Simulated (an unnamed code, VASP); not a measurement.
# One calculation of Sc4InSb, two programs

```
Sc In Sb
1.0
     4.64119    0.00000    0.00000
     0.00000    4.64119    0.00000
     0.00000    0.00000    6.57774
Sc In Sb
4 1 1
Direct
  0.50000 0.00000 0.75658
  0.00000 0.50000 0.24342
  0.50000 0.00000 0.24342
  0.00000 0.50000 0.75658
  0.00000 0.00000 0.00000
  0.50000 0.50000 0.50000
```

Change from the starting cell: species swapped into the Na4SeS type (P4/mmm, No. 123).

Alike in both runs: task single point; functional PBE; k mesh 4 × 4 × 4; occupations gaussian, width 0.1 eV; no spin polarisation.

|  | VASP | unnamed code |
| --- | --- | --- |
| version | VASP 6.6.1 | unnamed code |
| potentials or method | VASP PAW PBE potentials, release 64 (Sc_sv, In_d, Sb) | scalar-relativistic, plane waves, PAW |
| plane-wave cutoff (eV) | 520 | 420 |
| valence electrons in the cell | 62 | 72 |

VASP gave:

| Item | Value |
| --- | --- |
| gap on the k mesh at the Fermi level (eV) | none |
| pressure (GPa) | 9.4 |
| traceless stress, the component that is largest in VASP (GPa) | -0.54 |
| rms of the force components (eV/Å) | 0.074 |

**Question.** Estimate the unnamed code's values.

**Answer.** gap on the k mesh at the Fermi level (eV): none; pressure (GPa): 9.3; traceless stress, the component that is largest in VASP (GPa): -0.53; rms of the force components (eV/Å): 0.079.

Atom by atom the forces differ by 0.005 eV/Å (rms over components). A gap of «none» marks a metal or a gap that the smearing closes. VASP's potentials hold 62 valence electrons a cell and the unnamed code's 72, so a difference there can come from the potentials and not from the codes.

Neither program's run includes spin-orbit coupling.

How long it took:

- unnamed code: 7.3 s of wall time on 1 thread of an Arm Neoverse V1, started by `dft run input.yaml --threads 1 --pin off --max-ram 2560MiB --backend cpu --events-out ev --progress --plain --runs-dir out`.

Each run was timed once on a shared host, so it is rough. A run may also have computed things that aren't shown. The unnamed code was a development build.
